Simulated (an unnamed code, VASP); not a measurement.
## One calculation of Ca2P, two programs

```xyz
6
Lattice="3.9907 0.0000 0.0000 0.0000 6.4775 3.4758 0.0000 -6.4775 3.4758" Properties=species:S:1:pos:R:3 pbc="T T T"
Ca    0.0000   -3.2400    4.9760
Ca    0.0000    0.0000    3.8375
Ca    0.0000    3.2400    4.9760
Ca    1.9953    0.0000    0.8039
P     1.9953   -1.9924    3.1337
P     1.9953    1.9924    3.1337
```

Change from the starting cell: the structure that the rattled cell fell into.

Alike in both runs: functional PBE; k mesh 10 × 6 × 6; occupations gaussian, width 0.01 eV; no spin polarisation.

The unnamed code relaxed the structure, and its values are those at the end. VASP's run is a single point on that final structure, the one shown.

```csv
,VASP,unnamed code
version,VASP 6.6.1,unnamed code
potentials or method,"VASP PAW PBE potentials, release 64 (Ca_sv, P)","scalar-relativistic, plane waves, PAW"
plane-wave cutoff (eV),520,420
valence electrons in the cell,50,50
```

The unnamed code gave:

- gap on the k mesh at the Fermi level (eV): 0.09
- least direct gap on the mesh (eV): 0.38
- pressure (GPa): 0.0
- rms of the force components (eV/Å): 0.001

What did VASP give for the same quantities?

gap on the k mesh at the Fermi level (eV): 0.09; least direct gap on the mesh (eV): 0.38; pressure (GPa): 0.1; rms of the force components (eV/Å): 0.005.

Cost of the runs:

|  | unnamed code | VASP |
| --- | --- | --- |
| wall time | 34 s | not given |
| run on | 4 threads | 1 core |
| processor | Arm Neoverse V2 | Intel Xeon Platinum 8259CL (Skylake/Cascade Lake) |
| launch command | `dft run input.yaml --threads 4 --pin off --max-ram 8192MiB --backend cpu --events-out ev --progress --plain --runs-dir out` | `mpirun -np 1 vasp_std > vasp.out` |

Each time is that of a single run on a host shared with other jobs, which can slow it. The unnamed code's time covers its whole relaxation, of 4 steps. The unnamed code was a development build. These times show the scale of the cost.
